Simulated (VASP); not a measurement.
# BP in VASP: a series of runs

Runs on BP. Level: PBE. Tasks: single point.

Everything below comes from runs of VASP 6.6.1. Logs are shortened: lines on timing, memory, paths and dates and some standing lists are left out, and cuts for length are marked.

## 1. The cell of the first run

The cell holds a slab with vacuum, 2 atoms: a = 3.097 Å, b = 3.097 Å, c = 28.000 Å, α = 90.00°, β = 90.00°, γ = 120.00°.

## 2. Single point, PBE

INCAR

```
SYSTEM = BP
ALGO     = Normal         ! electronic algorithm
DIPOL    = 0.5 0.5 0.500
EDIFF    = 1E-6           ! SCF threshold, eV
ENCUT    = 420            ! plane-wave cutoff, eV
GGA      = PE             ! functional
GGA_COMPAT= .FALSE.      
IDIPOL   = 3            
ISIF     = 2              ! what is computed and relaxed
ISMEAR   = 0              ! smearing method
LASPH    = .TRUE.         ! aspherical terms in the spheres
LCHARG   = .FALSE.        ! write CHGCAR
LDIPOL   = .TRUE.       
LREAL    = .FALSE.        ! projectors in reciprocal space
LWAVE    = .FALSE.        ! write WAVECAR
NBANDS   = 11             ! bands
NELM     = 120            ! most SCF steps
NELMDL   = -8           
PREC     = Accurate       ! precision mode
SIGMA    = 0.02           ! smearing width, eV
```

KPOINTS

```
k-points
0
G
  12 12 1
  0 0 0
```

POSCAR

```
BP
1.0
    3.0970000000      0.0000000000      0.0000000000
   -1.5485000000      2.6820806755      0.0000000000
    0.0000000000      0.0000000000     28.0000000000
B P
1 1
Direct
    0.3333333333      0.6666666667      0.5076607143
    0.6666666667      0.3333333333      0.4923392857
```

Potentials or basis: VASP PAW PBE potentials, release 64 (B, P).

Launch:

```bash
> cat potpaw_PBE.64/B/POTCAR potpaw_PBE.64/P/POTCAR > POTCAR
> mpirun -np 1 vasp_std > vasp.out
```

OUTCAR:

```text
SYSTEM = BP
   EDIFF = 1E-6
   ENCUT = 420
   GGA = PE
   ISIF = 2
   ISMEAR = 0
   LASPH = .TRUE.
   LREAL = .FALSE.
   NELM = 120
   NELMDL = -8
   PREC = Accurate

 ion  position               nearest neighbor table
   1  0.333  0.667  0.508-   2 1.84   2 1.84   2 1.84
   2  0.667  0.333  0.492-   1 1.84   1 1.84   1 1.84

  LATTYP: Found a hexagonal cell.
 ALAT       =     3.0970000000
 C/A-ratio  =     9.0410074265

  Lattice vectors:

 A1 = (   3.0970000000,   0.0000000000,   0.0000000000)
 A2 = (  -1.5485000000,   2.6820806755,   0.0000000000)
 A3 = (   0.0000000000,   0.0000000000,  28.0000000000)

Analysis of symmetry for initial positions (statically):
=====================================================================
 Subroutine PRICEL returns:
 Original cell was already a primitive cell.

 Routine SETGRP: Setting up the symmetry group for a
 hexagonal supercell.

 Subroutine GETGRP returns: Found  6 space group operations
 (whereof  6 operations were pure point group operations)
 out of a pool of 24 trial point group operations.

The static configuration has the point symmetry C_3v.

Analysis of symmetry for dynamics (positions and initial velocities):
=====================================================================
 Subroutine PRICEL returns:
 Original cell was already a primitive cell.

 Routine SETGRP: Setting up the symmetry group for a
 hexagonal supercell.

 Subroutine GETGRP returns: Found  6 space group operations
 (whereof  6 operations were pure point group operations)
 out of a pool of 24 trial point group operations.

The dynamic configuration has the point symmetry C_3v.

 Subroutine INISYM returns: Found  6 space group operations
 (whereof  6 operations are pure point group operations),
 and found     1 'primitive' translations

----------------------------------------------------------------------------------------

                                     Primitive cell

  volume of cell :     232.5793

  direct lattice vectors                    reciprocal lattice vectors
     3.097000000  0.000000000  0.000000000     0.322893122  0.186422431  0.000000000
    -1.548500000  2.682080675  0.000000000     0.000000000  0.372844862  0.000000000
     0.000000000  0.000000000 28.000000000     0.000000000  0.000000000  0.035714286

  length of vectors
     3.097000000  3.097000000 28.000000000     0.372844862  0.372844862  0.035714286
[... 87 lines left out ...]
   NUPDOWN=      -1.0000    fix difference up-down
   EMIN   =  10.00;   EMAX   =-10.00  energy-range for DOS
   EFERMI =   0.00;   METHOD = LEGACY
   ISMEAR =     0;   SIGMA  =   0.02  broadening in eV -4-tet -1-fermi 0-gaus
   EFERMI_NEDOS =   21; number of points for ismear=-14 and -15
   IALGO  =     38    algorithm
   IMIX   =      4    mixing-type and parameters
     AMIX     =   0.40;   BMIX     =  1.00
     AMIX_MAG =   1.60;   BMIX_MAG =  1.00
  volume/ion in A,a.u.               =     116.29       784.76
  Fermi-wavevector in a.u.,A,eV,Ry     =   0.532412  1.006113  3.856741  0.283462
  Thomas-Fermi vector in A             =   1.555886
   LORBIT       =      0    0 simple, 1 ext, 2 COOP (PROOUT), +10 PAW based schemes
   GGA     = PE    functional components
   LHFCALC =     F    Hartree Fock is set to
   AEXX    =    0.0000 exact exchange contribution
   IVDW    =     0    specifies the selected vdW correction
   LEPSILON=     F    determine dielectric tensor
   LRPA    =     F    only Hartree local field effects (RPA)
 non-spin polarized calculation
 Gauss-broadening in eV      SIGMA  =   0.02
  energy-cutoff  :      420.00
  volume of cell :      232.58
 maximum number of plane-waves:      4577
 NGX is ok and might be reduce to    24
   NGX = 11   NGY = 11   NGZ = 93

 number of electron       7.9999999 magnetization

 dipolmoment           0.000000      0.000000      0.001566 electrons x Angstroem

 Free energy of the ion-electron system (eV)
  ---------------------------------------------------
  ext. energy  EPLUGINS =         0.00000000
  ---------------------------------------------------
  free energy    TOTEN  =       -11.81061620 eV

  energy without entropy =      -11.81061620  energy(sigma->0) =      -11.81061620

 E-fermi :  -3.9029     XC(G=0):  -1.6074

 val. band max:       -3.9886136323   @ k =   0.3333   0.3333   0.0000
 cond. band min:      -2.8278864226   @ k =   0.3333   0.3333   0.0000
 fundamental gap:      1.1607272097
 Fermi energy:        -3.9029118833

 k-point     1 :       0.0000    0.0000    0.0000
  band No.  band energies     occupation
      1     -17.6643      2.00000
      2      -8.2433      2.00000
      3      -4.5473      2.00000
      4      -4.5473      2.00000
      5      -0.9680      0.00000
      6       0.9414      0.00000
      7       1.1859      0.00000
      8       1.5954      0.00000
      9       1.5954      0.00000
     10       1.5958      0.00000
     11       1.6459      0.00000
[... 239 lines left out ...]
 k-point    19 :       0.3333    0.3333    0.0000
  band No.  band energies     occupation
      1     -13.6717      2.00000
      2     -11.5552      2.00000
      3      -9.9077      2.00000
      4      -3.9886      2.00000
      5      -2.8279      0.00000
      6       1.8477      0.00000
      7       4.9257      0.00000
      8       5.7842      0.00000
      9       6.1267      0.00000
     10       7.4072      0.00000
     11       7.4210      0.00000

------------------------ aborting loop because EDIFF is reached ----------------------------------------

 vacuum level on the upper side and lower side of the slab       (xc-potential included)         0.009        -0.025

  FORCE on cell =-STRESS in cart. coord.  units (eV):
  Direction    XX          YY          ZZ          XY          YZ          ZX
  --------------------------------------------------------------------------------------
  -------------------------------------------------------------------------------------
  Total        2.8720024      2.8720024     -0.5364192      0.0000000      0.0000000      0.0000000
  in kB       19.7844647     19.7844647     -3.6952502      0.0000000      0.0000000      0.0000000
  external PRESSURE =      11.9578931 kB  Pullay stress =       0.0000000 kB

 VOLUME and BASIS-vectors are now :
 -----------------------------------------------------------------------------
  energy-cutoff  :      420.00
  volume of cell :      232.58
      direct lattice vectors                 reciprocal lattice vectors
     3.097000000  0.000000000  0.000000000     0.322893122  0.186422431  0.000000000
    -1.548500000  2.682080675  0.000000000     0.000000000  0.372844862  0.000000000
     0.000000000  0.000000000 28.000000000     0.000000000  0.000000000  0.035714286

 POSITION                                       TOTAL-FORCE (eV/Angst)
 -----------------------------------------------------------------------------------
     -0.00000      1.78805     14.21450        -0.000000      0.000000     -1.240442
      1.54850      0.89403     13.78550         0.000000     -0.000000      1.240442
 -----------------------------------------------------------------------------------
    total drift:                                0.000000      0.000000      0.000071

  FREE ENERGIE OF THE ION-ELECTRON SYSTEM (eV)
  ---------------------------------------------------
  free  energy   TOTEN  =       -11.8106162019 eV

  energy  without entropy=      -11.8106162019  energy(sigma->0) =      -11.81061620

 vacuum level on the upper side and lower side of the slab         1.200         1.167
```

stdout:

```text
POSCAR found type information on POSCAR B P
 POSCAR found :  2 types and       2 ions
 scaLAPACK will be used
 LDA part: xc-table for (Slater+PW92), standard interpolation
 POSCAR, INCAR and KPOINTS ok, starting setup
 FFT: planning ... GRIDC
 FFT: planning ... GRID_SOFT
 FFT: planning ... GRID
 WAVECAR not read
 entering main loop
```

It took 2.4 min on 1 thread of Intel Xeon 8259CL, shared host; peak memory 0.32 GiB.

What came out:

* Free energy: -11.8106 eV
* Largest force: 1.240 eV/Å
* Band gap on the k mesh: 1.16 eV

Forces on the atoms (eV/Å):
```
B    0.000  0.000 -1.240
P    0.000  0.000  1.240
```

Levels at points of the mesh, in eV from the valence-band top:
```tsv
k point	band 1	band 2	band 3	band 4	band 5	band 6	band 7	band 8
(0.00, 0.00, 0.00)	-13.68	-4.25	-0.56	-0.56	3.02	4.93	5.17	5.58
(0.50, 0.00, 0.00)	-10.46	-8.09	-2.80	-0.96	1.40	3.77	7.98	8.77
```

## 3. Single point, PBE

INCAR

```
PREC = Accurate ; ENCUT = 420
EDIFF = 1E-6 ; ISMEAR = 0
SIGMA = 0.02 ; LREAL = F
LASPH = T ; NELM = 120
ALGO = Normal ; ISIF = 2
LWAVE = F ; LCHARG = F
LDIPOL = T ; IDIPOL = 3
DIPOL = 0.5 0.5 0.500 ; GGA = PE
NBANDS = 11 ; GGA_COMPAT = F
NELMDL = -8
```

KPOINTS

```
Automatic mesh
0
Gamma
  12 12 1
```

POSCAR

```
BP
1.0
    3.0970000000      0.0000000000      0.0000000000
   -1.5485000000      2.6820806755      0.0000000000
    0.0000000000      0.0000000000     28.0000000000
B P
1 1
Direct
    0.3333333333      0.6666666667      0.5127500000
    0.6666666667      0.3333333333      0.4872500000
```

Potentials or basis: VASP PAW PBE potentials, release 64 (B, P).

Launch:

```bash
> cat potpaw_PBE.64/B/POTCAR potpaw_PBE.64/P/POTCAR > POTCAR
> mpirun -np 1 vasp_std > vasp.out
```

OUTCAR:

```text
PREC = Accurate
   ENCUT = 420
   EDIFF = 1E-6
   ISMEAR = 0
   LREAL = F
   LASPH = T
   NELM = 120
   ISIF = 2
   GGA = PE
   NELMDL = -8

 ion  position               nearest neighbor table
   1  0.333  0.667  0.513-   2 1.93   2 1.93   2 1.93
   2  0.667  0.333  0.487-   1 1.93   1 1.93   1 1.93

  LATTYP: Found a hexagonal cell.
 ALAT       =     3.0970000000
 C/A-ratio  =     9.0410074265

  Lattice vectors:

 A1 = (   3.0970000000,   0.0000000000,   0.0000000000)
 A2 = (  -1.5485000000,   2.6820806755,   0.0000000000)
 A3 = (   0.0000000000,   0.0000000000,  28.0000000000)

Analysis of symmetry for initial positions (statically):
=====================================================================
 Subroutine PRICEL returns:
 Original cell was already a primitive cell.

 Routine SETGRP: Setting up the symmetry group for a
 hexagonal supercell.

 Subroutine GETGRP returns: Found  6 space group operations
 (whereof  6 operations were pure point group operations)
 out of a pool of 24 trial point group operations.

The static configuration has the point symmetry C_3v.

[... 174 lines left out ...]
      7       1.1282      0.00000
      8       1.4867      0.00000
      9       1.6177      0.00000
     10       2.1883      0.00000
     11       2.1883      0.00000
[... 239 lines left out ...]
 k-point    19 :       0.3333    0.3333    0.0000
  band No.  band energies     occupation
      1     -12.8180      2.00000
      2     -10.7807      2.00000
      3      -8.8659      2.00000
      4      -4.1500      2.00000
      5      -2.7526      0.00000
      6       1.1437      0.00000
      7       5.1206      0.00000
      8       5.6065      0.00000
      9       6.3592      0.00000
     10       7.5299      0.00000
     11       7.6887      0.00000

------------------------ aborting loop because EDIFF is reached ----------------------------------------

 vacuum level on the upper side and lower side of the slab       (xc-potential included)        -0.155         0.139

  FORCE on cell =-STRESS in cart. coord.  units (eV):
  Direction    XX          YY          ZZ          XY          YZ          ZX
  --------------------------------------------------------------------------------------
  -------------------------------------------------------------------------------------
  Total        1.5064149      1.5064149     -2.4224713      0.0000000      0.0000000      0.0000000
  in kB       10.3772939     10.3772939    -16.6877639      0.0000000      0.0000000      0.0000000
  external PRESSURE =       1.3556080 kB  Pullay stress =       0.0000000 kB

 VOLUME and BASIS-vectors are now :
 -----------------------------------------------------------------------------
  energy-cutoff  :      420.00
  volume of cell :      232.58
      direct lattice vectors                 reciprocal lattice vectors
     3.097000000  0.000000000  0.000000000     0.322893122  0.186422431  0.000000000
    -1.548500000  2.682080675  0.000000000     0.000000000  0.372844862  0.000000000
     0.000000000  0.000000000 28.000000000     0.000000000  0.000000000  0.035714286

 POSITION                                       TOTAL-FORCE (eV/Angst)
 -----------------------------------------------------------------------------------
     -0.00000      1.78805     14.35700         0.000000     -0.000000     -3.386969
      1.54850      0.89403     13.64300        -0.000000      0.000000      3.386969
 -----------------------------------------------------------------------------------
    total drift:                                0.000000      0.000000      0.000073

  FREE ENERGIE OF THE ION-ELECTRON SYSTEM (eV)
  ---------------------------------------------------
  free  energy   TOTEN  =       -11.1803186836 eV

  energy  without entropy=      -11.1803186836  energy(sigma->0) =      -11.18031868

 vacuum level on the upper side and lower side of the slab         1.009         1.310
```

Run time: 2.5 min. Hardware: 1 thread of Intel Xeon 8259CL, shared host; peak memory 0.32 GiB.

What came out:

```yaml
Free_energy: -11.1803 eV
Largest_force: 3.387 eV/Å
Band_gap_on_the_k_mesh: 0.45 eV (least direct gap 1.34 eV)
```

Forces in eV/Å, atoms in the order of the input:
```
B    0.000  0.000 -3.387
P    0.000  0.000  3.387
```

Levels at points of the mesh, in eV from the valence-band top:
```tsv
k point	band 1	band 2	band 3	band 4	band 5	band 6	band 7	band 8
(0.00, 0.00, 0.00)	-13.71	-4.89	0.00	0.00	1.34	4.10	4.36	4.71
(0.50, 0.00, 0.00)	-10.41	-8.01	-2.34	-1.74	0.45	3.61	6.33	7.90
```

Caveat: semilocal functionals underestimate gaps, and a narrow one can read as zero.

## 4. Single point, PBE

INCAR

```
PREC = Accurate ; ENCUT = 420
EDIFF = 1E-6 ; ISMEAR = 0
SIGMA = 0.02 ; LREAL = False
LASPH = True ; NELM = 120
ALGO = Normal ; ISIF = 2
LWAVE = False ; LCHARG = True
LDIPOL = True ; IDIPOL = 3
DIPOL = 0.5 0.5 0.500 ; GGA = PE
LELF = True ; LVHAR = True
LVACPOTAV = True ; NBANDS = 11
GGA_COMPAT = False ; NELMDL = -8
```

KPOINTS

```
regular mesh
0
Gamma
  12 12 1
```

POSCAR

```
BP
1.0
    3.0970000000      0.0000000000      0.0000000000
   -1.5485000000      2.6820806755      0.0000000000
    0.0000000000      0.0000000000     28.0000000000
B P
1 1
Direct
    0.3333333333      0.6666666667      0.5178571429
    0.6666666667      0.3333333333      0.4821428571
```

Launch:

```bash
> cat potpaw_PBE.64/B/POTCAR potpaw_PBE.64/P/POTCAR > POTCAR
> mpirun -np 1 vasp_std > vasp.out
```

Wall time 36 s (1 thread of Intel Xeon 6975P-C (Granite Rapids), shared host); peak memory 0.31 GiB.

The run converged. Its results:

- Free energy: -9.9477 eV
- Largest force: 4.528 eV/Å
- Band gap on the k mesh: zero (bands 4 and 5 overlap by 1.06 eV)

Forces in eV/Å, atoms in the order of the input:
```
B    0.000  0.000 -4.528
P    0.000  0.000  4.528
```

Levels at points of the mesh, in eV from the Fermi level:
```
           k point  band 1  band 2  band 3  band 4  band 5  band 6  band 7  band 8
(0.00, 0.00, 0.00)  -13.44   -5.35    0.13    0.86    0.86    3.95    4.19    4.50
(0.50, 0.00, 0.00)  -10.10   -7.59   -2.25   -1.54   -0.20    3.57    5.00    6.95
```

[end of part 1 of 2]

The gap in the log of VASP goes by the Fermi energy; the results here count the filled bands.